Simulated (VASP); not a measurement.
Here is a VASP 6.6.1 calculation.

INCAR

```
PREC     = Accurate       # precision mode
ENCUT    = 520            # plane-wave cutoff, eV
EDIFF    = 1E-6           # SCF threshold, eV
ISMEAR   = 0              # smearing method
SIGMA    = 0.1            # smearing width, eV
LREAL    = False          # projectors in reciprocal space
LASPH    = True           # aspherical terms in the spheres
NELM     = 150            # most SCF steps
ALGO     = Normal         # electronic algorithm
ISIF     = 2              # what is computed and relaxed
LWAVE    = False          # write WAVECAR
LCHARG   = False          # write CHGCAR
ISPIN    = 2              # spin polarisation
MAGMOM   = 0 0 0 0 1 1 1  # initial moments
LORBIT   = 11             # projections on sites
GGA      = PE             # functional
NBANDS   = 37             # bands
```

KPOINTS

```
regular mesh
0
Gamma
  4 4 4
```

POSCAR

```
Ba3AlN3
1.0
    5.4832989200      0.0000000000      0.0000000000
    0.0000000000      5.4832989200      0.0000000000
    0.0000000000      0.0000000000      5.4832989200
Ba Al N
3 1 3
Direct
    0.5000000000      0.0000000000      0.0000000000
    0.0000000000      0.5000000000      0.0000000000
    0.0000000000      0.0000000000      0.5000000000
    0.0000000000      0.0000000000      0.0000000000
    0.5000000000      0.0000000000      0.5000000000
    0.5000000000      0.5000000000      0.0000000000
    0.0000000000      0.5000000000      0.5000000000
```

Potentials or basis: VASP PAW PBE potentials, release 64 (Ba_sv, Al, N).

Command:

```sh
$ cat potpaw_PBE.64/Ba_sv/POTCAR potpaw_PBE.64/Al/POTCAR potpaw_PBE.64/N/POTCAR > POTCAR
$ mpirun -np 1 vasp_std > vasp.out
```

Problem. Predict the net moment.

Solution. 4.02 μB per cell.

Problem. Estimate the band gap on the k mesh.

Solution. Zero (filled and empty bands overlap).

Problem. What does it give for the pressure?

Solution. 13.6 GPa.

Problem. What does it give for the site moments?

Solution. Ba +0.00; Al -0.01; N +0.88 μB.

Caveat: the cell stands under pressure; spin-orbit coupling is left out, which moves the levels of the heavy elements.

Timing: the PBE single point behind this (7 atoms in its input) needed 78 s of wall time on one MPI rank of AMD EPYC 9R45 (Zen 5). The host was shared, so the time is rough.
